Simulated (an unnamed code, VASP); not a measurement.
One calculation of Hf2Si, two programs

Contents of INCAR:

```
PREC     = Accurate       # precision mode
ENCUT    = 600            # plane-wave cutoff, eV
EDIFF    = 1E-6           # SCF threshold, eV
ISMEAR   = 0              # smearing method
SIGMA    = 0.1            # smearing width, eV
LREAL    = False          # projectors in reciprocal space
LASPH    = True           # aspherical terms in the spheres
NELM     = 80             # most SCF steps
ALGO     = Fast           # electronic algorithm
ISIF     = 3              # what is computed and relaxed
LWAVE    = False          # write WAVECAR
LCHARG   = False          # write CHGCAR
GGA      = PS             # functional
IBRION   = 2              # ionic algorithm
NSW      = 70             # ionic steps
EDIFFG   = -0.005         # ionic threshold
```

File KPOINTS:

```
Automatic mesh
0
Gamma
  10 10 10
```

The input POSCAR:

```
Hf2Si
1.0
   -3.2918787595      3.2918787595      2.5965750962
    3.2918787595     -3.2918787595      2.5965750962
    3.2918787595      3.2918787595     -2.5965750962
Hf Si
4 2
Direct
    0.8431026420      0.6568973580      0.5000000000
    0.3431026420      0.8431026420      0.1862052839
    0.1568973580      0.3431026420      0.5000000000
    0.6568973580      0.1568973580      0.8137947161
    0.7500000000      0.7500000000      0.0000000000
    0.2500000000      0.2500000000      0.0000000000
```

Input for the unnamed code:

```yaml
crystal:
  lattice:
    - [-3.2918787595, 3.2918787595, 2.5965750962]
    - [3.2918787595, -3.2918787595, 2.5965750962]
    - [3.2918787595, 3.2918787595, -2.5965750962]
  atoms:
    - { symbol: Hf, position: [0.843102642, 0.656897358, 0.5] }
    - { symbol: Hf, position: [0.343102642, 0.843102642, 0.1862052839] }
    - { symbol: Hf, position: [0.156897358, 0.343102642, 0.5] }
    - { symbol: Hf, position: [0.656897358, 0.156897358, 0.8137947161] }
    - { symbol: Si, position: [0.75, 0.75, 0.0] }
    - { symbol: Si, position: [0.25, 0.25, 0.0] }
basis:
  ecutwfc: 420
kpoints:
  mp_grid: { grid: [10, 10, 10] }
hamiltonian:
  xc: pbesol
scf:
  occupations: { method: gaussian, width: 0.1 }
output:
  forces: true
  stress: true
  eigenvalues: true
relax:
  adjacent_minimum: "off"
  f_tol: 0.005
  max_steps: 50
  cell: { stress_tol: 0.05 }
```

Alike in both runs: task relaxation of cell and atoms; functional PBEsol; k mesh 10 × 10 × 10; occupations gaussian, width 0.1 eV; no spin polarisation.

```csv
,VASP,unnamed code
version,VASP 6.6.1,unnamed code
potentials or method,"VASP PAW PBE potentials, release 64 (Hf_pv, Si)","scalar-relativistic, plane waves, PAW"
plane-wave cutoff (eV),600,420
valence electrons in the cell,48,112
```

|  | VASP | unnamed code | unnamed code less VASP |
| --- | --- | --- | --- |
| gap on the k mesh at the Fermi level, each at its own relaxed structure (eV) | none | none | - |
| relaxed volume (Å³/atom) | 18.15 | 18.17 | +0.019 |
| relaxed length of the cell vector where the two differ most in proportion (Å) | 5.272 | 5.273 | +0.0018 |

VASP's potentials were made for PBE, not for PBEsol. A gap of «none» marks a metal or a gap that the smearing closes. VASP's potentials hold 48 valence electrons a cell and the unnamed code's 112, so a difference there can come from the potentials and not from the codes.

Spin-orbit coupling is off throughout.

Run times:

|  | unnamed code | VASP |
| --- | --- | --- |
| wall time | 159 s | not given |
| run on | 1 thread | 1 core |
| processor | AMD EPYC 7R13 (Zen 3) | Intel Xeon 8259CL |
| launch command | `dft run input.yaml --threads 1 --pin off --max-ram 2560MiB --backend cpu --events-out ev --progress --plain --runs-dir out` | `mpirun -np 1 vasp_std > vasp.out` |

Each time is that of a single run on a host shared with other jobs, which can slow it. The unnamed code's time covers its whole relaxation, of 5 steps. The unnamed code was a development build.
